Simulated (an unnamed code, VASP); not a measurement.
## Two plane-wave programs on LuGaAs2

Contents of INCAR:

```
  ALGO = Normal
  EDIFF = 1E-6
  ENCUT = 520
  GGA = PE
  GGA_COMPAT = F
  ISIF = 2
  ISMEAR = -1
  LASPH = T
  LCHARG = T
  LORBIT = 11
  LORBMOM = T
  LREAL = F
  LSORBIT = T
  LVHAR = T
  LWAVE = F
  MAGMOM = 0 0 0 0 0 0 0 0 0 0 0 0
  NBANDS = 62
  NELM = 150
  PREC = Accurate
  SIGMA = 0.02
```

The input KPOINTS:

```
k-points
0
Gamma
  6 6 4
```

File POSCAR:

```
LuGaAs2
1.0
    3.8976304098      0.0000000000      0.0000000000
    0.0000000000      3.8976304098      0.0000000000
    0.0000000000      0.0000000000      5.7118711173
Ga As Lu
1 2 1
Direct
    0.0000000000      0.0000000000      0.0000000000
    0.0000000000      0.0000000000      0.5000000000
    0.5000000000      0.5000000000      0.0000000000
    0.5000000000      0.5000000000      0.5000000000
```

Input for the unnamed code:

```yaml
crystal:
  lattice:
    - [3.8976304098, 0.0, 0.0]
    - [0.0, 3.8976304098, 0.0]
    - [0.0, 0.0, 5.7118711173]
  atoms:
    - { symbol: Ga, position: [0.0, 0.0, 0.0] }
    - { symbol: As, position: [0.0, 0.0, 0.5] }
    - { symbol: Lu, position: [0.5, 0.5, 0.5] }
    - { symbol: As, position: [0.5, 0.5, 0.0] }
kpoints:
  mp_grid: { grid: [6, 6, 4] }
  band_path:
    path:
      - [0.0, 0.0, 0.0]
      - [0.0, 0.5, 0.0]
      - [0.5, 0.5, 0.0]
      - [0.0, 0.0, 0.5]
      - [0.0, 0.5, 0.5]
      - [0.5, 0.5, 0.5]
      - [0.5, 0.5, 0.15]
    npoints: 1
hamiltonian:
  xc: pbe
scf:
  occupations: { method: fermi_dirac, width: 0.02 }
  n_extra_bands: 10
magnetization:
  noncollinear: true
  spin_orbit: true
output:
  forces: true
  stress: true
  eigenvalues: true
```

Alike in both runs: task single point; functional PBE; k mesh 6 × 6 × 4; occupations fermi-dirac, width 0.02 eV; non-collinear spin, spin-orbit coupling.

```csv
,VASP,unnamed code
version,VASP 6.6.1,unnamed code
potentials or method,"VASP PAW PBE potentials, release 64 (Ga_d, As, Lu)","plane waves, PAW"
plane-wave cutoff (eV),520,420
valence electrons in the cell,48,68
```

The unnamed code gave:

| Quantity | Value |
| --- | --- |
| pressure (GPa) | 1.6 |

Which values does VASP return?

Pressure (GPa): 2.0.

VASP's potentials hold 48 valence electrons a cell and the unnamed code's 68, so a difference there can come from the potentials and not from the codes.

How long it took:

|  | unnamed code | VASP |
| --- | --- | --- |
| wall time | 33 s | not given |
| run on | 2 threads | 1 core |
| processor | Intel Xeon Platinum 8259CL (Skylake/Cascade Lake) | AMD EPYC 7R13 (Zen 3) |
| launch command | `dft run input.yaml --threads 2 --pin off --max-ram 2211MiB --backend cpu --events-out ev --progress --plain --runs-dir out` | `mpirun -np 1 vasp_ncl > vasp.out` |

Each run was timed once on a host shared with other jobs, which can slow it. A run may also have computed things that aren't shown. The unnamed code was a development build.
